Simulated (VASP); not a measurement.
The system is MgBrF, a slab with vacuum.

```xyz
3
Lattice="3.4836 0.0000 0.0000 -1.7418 3.0169 0.0000 0.0000 0.0000 28.9876" Properties=species:S:1:pos:R:3 pbc="T T T"
Mg    0.0000    0.0000    9.2672
F     0.0000    2.0113   10.0875
Br    1.7418    1.0056    7.6454
```

Base run:

* Program: VASP 6.6.1
* Functional: r2SCAN
* Potentials or basis: VASP PAW PBE potentials, release 64 (Mg, F, Br)
* Cutoff: 520 eV
* k mesh: 12 × 12 × 1
* Occupations: gaussian, width 0.01 eV
* Spin: no spin polarisation

Its results: band gap on the k mesh 3.51 eV; largest force 0.046 eV/Å.

Q: The run is repeated on the same cell with these changes: functional from r2SCAN to PBE; occupations from gaussian, width 0.01 eV to fermi-dirac, width 0.02 eV. What comes out?

A: Band gap on the k mesh 2.88 eV; largest force 0.183 eV/Å.

Caveats: the PAW data sets were made with another functional, which shifts forces and pressure a little (at least some runs).

A k mesh can miss the band edges.

Wall-clock times with 3 atoms in the input: PBE single point, 2.6 min; r2SCAN single point, 9.2 min. They ran on one MPI rank of Intel Xeon Platinum 8259CL (Skylake/Cascade Lake). Launch command: `mpirun -np 1 vasp_std > vasp.out`. Each time covers all that its run computed. The hosts were shared with other jobs.
